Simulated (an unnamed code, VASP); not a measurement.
One calculation of HfO3, two programs

```
Hf O
1.0
     4.08445    0.00000    0.04902
     0.00000    3.23836    0.00000
    -0.86978    0.00000    7.84876
Hf O
2 6
Direct
  0.27801 0.75000 0.64787
  0.72199 0.25000 0.35213
  0.87735 0.75000 0.20103
  0.12265 0.25000 0.79897
  0.24209 0.25000 0.45796
  0.75791 0.75000 0.54204
  0.49035 0.25000 0.79945
  0.50965 0.75000 0.20055
```

Alike in both runs: functional PBE; k mesh 6 × 8 × 4; no spin polarisation.

The unnamed code relaxed the structure, and its values are those at the end. VASP's run is a single point on that final structure, the one shown.

|  | VASP | unnamed code |
| --- | --- | --- |
| version | VASP 6.6.1 | unnamed code |
| potentials or method | VASP PAW PBE potentials, release 64 (Hf_pv, O) | scalar-relativistic, plane waves, PAW |
| plane-wave cutoff (eV) | 600 | 420 |
| occupations | gaussian, width 0.01 eV | fixed |
| valence electrons in the cell | 56 | 88 |

```csv
,VASP,unnamed code,unnamed code less VASP
gap on the k mesh at the Fermi level (eV),3.37,3.39,+0.026
least direct gap on the mesh (eV),3.68,3.70,+0.017
pressure (GPa),-2.1,0.0,+2.10
rms of the force components (eV/Å),0.078,0.000,-0.0780
```

VASP's potentials hold 56 valence electrons a cell and the unnamed code's 88, so a difference there can come from the potentials and not from the codes.

Spin-orbit coupling is off throughout.

Run times:

|  | unnamed code | VASP |
| --- | --- | --- |
| wall time | 92 s | not given |
| run on | 4 threads | 1 core |
| processor | AMD EPYC 7R43 (Zen 3) | virtual AMD Turin |
| launch command | `dft run input.yaml --threads 4 --pin off --max-ram 12288MiB --backend cpu --events-out ev --progress --plain --runs-dir out` | `mpirun -np 1 vasp_std > vasp.out` |

Each time is that of a single run on a host shared with other jobs, which can slow it. The unnamed code's time covers its whole relaxation, of 19 steps. The unnamed code was a development build.
